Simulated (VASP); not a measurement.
A run of VASP 6.6.1:

The input INCAR:

```
  PREC = Accurate
  ENCUT = 520
  EDIFF = 1E-6
  ISMEAR = 1
  SIGMA = 0.05
  LREAL = F
  LASPH = T
  NELM = 120
  ALGO = Normal
  ISIF = 2
  LWAVE = F
  LCHARG = F
  GGA = PS
  NBANDS = 50
  NELECT = 70.0
  ISYM = 0
  GGA_COMPAT = F
```

The input KPOINTS:

```
Automatic mesh
0
Gamma
  1 1 1
  0.25 0.25 0.25
```

Contents of POSCAR:

```
FeSi16
1.0
    0.0000000000      5.4327900000      5.4327900000
    5.4327900000      0.0000000000      5.4327900000
    5.4327900000      5.4327900000      0.0000000000
Si Fe
16 1
Direct
    0.0045090000      0.9898190000      0.0015960000
    0.5017200000      0.4909820000      0.5010620000
    0.1137690000      0.1375050000      0.1282470000
    0.6201970000      0.6281590000      0.6282950000
    0.9945100000      0.9981060000      0.4975780000
    0.4943760000      0.5148300000      0.9995100000
    0.1255230000      0.1282240000      0.6277940000
    0.6317160000      0.6147050000      0.1286570000
    0.0059410000      0.5018580000      0.9994510000
    0.5006320000      0.9858980000      0.5053250000
    0.1337290000      0.6164200000      0.1134180000
    0.6362890000      0.1290440000      0.6163830000
    0.4966370000      0.0035480000      0.9980350000
    0.9982870000      0.4992780000      0.4980410000
    0.6313180000      0.1121820000      0.1297080000
    0.1254120000      0.6262700000      0.6231300000
    0.3188100000      0.3061660000      0.3212670000
```

Potentials or basis: VASP PAW PBE potentials, release 64 (Si, Fe).

Run with:

```sh
$ cat potpaw_PBE.64/Si/POTCAR potpaw_PBE.64/Fe/POTCAR > POTCAR
$ mpirun -np 1 vasp_std > vasp.out
```

Hardware: 1 thread of Intel(R) Xeon(R) Processor (Emerald Rapids), on a shared host.

Estimate the wall time of this run.

Run time: 120 s on 1 thread of Intel(R) Xeon(R) Processor (Emerald Rapids), with other jobs on the host, peak memory 0.49 GiB. Counts: scf iterations 18, k points 4.
